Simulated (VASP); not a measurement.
Set up this calculation in VASP 6.6.1, as the native input.

```
Task                   : single point
Functional             : PBE
Potentials or basis    : VASP PAW PBE potentials, release 64 (Li_sv)
Cutoff                 : 520 eV
k mesh                 : 12 × 12 × 12
Occupations            : fermi-dirac, width 0.1 eV
Spin                   : no spin polarisation
Dipole correction      : no
Further INCAR settings : ALGO = Normal; EDIFF = 1e-06; NBANDS = 10
```

The structure of Li lies in POSCAR:

```
Li
1.0
    3.4334656069      0.0000000000      0.0000000000
    0.0000000000      3.4334656069      0.0000000000
    0.0000000000      0.0000000000      3.4334656069
Li
2
Direct
    0.0000000000      0.0000000000      0.0000000000
    0.5000000000      0.5000000000      0.5000000000
```

One way to write it, as run:

INCAR

```
SYSTEM = Li
  PREC = Accurate
  ENCUT = 520
  EDIFF = 1E-6
  ISMEAR = -1
  SIGMA = 0.1
  LREAL = .False.
  LASPH = .True.
  NELM = 100
  ALGO = Normal
  ISIF = 2
  LWAVE = .False.
  LCHARG = .True.
  GGA = PE
  LELF = .True.
  LVHAR = .True.
  NBANDS = 10
```

KPOINTS

```
Automatic mesh
0
Gamma
  12 12 12
  0 0 0
```

Potentials or basis: VASP PAW PBE potentials, release 64 (Li_sv).

Launch:

```bash
$ cat potpaw_PBE.64/Li_sv/POTCAR > POTCAR
$ mpirun -np 1 vasp_std > vasp.out
```

It gave:

```json
{
 "Band gap on the k mesh": "zero (bands 3 and 4 overlap by 4.53 eV)"
}
```

It took 24 s on 1 thread of Oxide Virtual Turin-like Processor, on a shared host, peak memory 0.13 GiB.
